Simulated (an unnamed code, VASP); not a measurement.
Two plane-wave programs on TiSn2Te3

```
CELL_PARAMETERS angstrom
5.59308 0.00000 0.00000
-2.79654 4.84375 0.00000
0.00000 0.00000 6.08662
ATOMIC_POSITIONS crystal
Ti 0.00000 0.00000 0.00000
Sn 0.33333 0.66667 0.00000
Sn 0.66667 0.33333 0.00000
Te 0.33333 0.66667 0.50000
Te 0.66667 0.33333 0.50000
Te 0.00000 0.00000 0.50000
```

Alike in both runs: functional PBE; k mesh 6 × 6 × 4; occupations gaussian, width 0.1 eV; no spin polarisation.

The unnamed code relaxed the structure, and its values are those at the end. VASP's run is a single point on that final structure, the one shown.

|  | VASP | unnamed code |
| --- | --- | --- |
| version | VASP 6.6.1 | unnamed code |
| potentials or method | VASP PAW PBE potentials, release 64 (Ti_sv, Sn_d, Te) | scalar-relativistic, plane waves, PAW |
| plane-wave cutoff (eV) | 520 | 420 |
| valence electrons in the cell | 58 | 88 |

```csv
,VASP,unnamed code,unnamed code less VASP
gap on the k mesh at the Fermi level (eV),none,none,-
pressure (GPa),0.0,0.1,+0.03
```

A gap of «none» marks a metal or a gap that the smearing closes. With one functional, cell and mesh, what is left measures potentials, basis and numerics. VASP's potentials hold 58 valence electrons a cell and the unnamed code's 88, so a difference there can come from the potentials and not from the codes.

Neither program's run includes spin-orbit coupling.

Cost of the runs:

|  | unnamed code | VASP |
| --- | --- | --- |
| wall time | 15 s | not given |
| run on | 1 thread | 1 core |
| processor | AMD EPYC 9R45 (Zen 5) | Intel Xeon Platinum 8488C (Sapphire Rapids) |
| launch command | `dft run input.yaml --threads 1 --pin off --max-ram 2560MiB --backend cpu --events-out ev --progress --plain --runs-dir out` | `mpirun -np 1 vasp_std > vasp.out` |

Each run was timed once on a shared host, so it is rough. The unnamed code's time covers its whole relaxation, of 3 steps. The unnamed code was a development build.
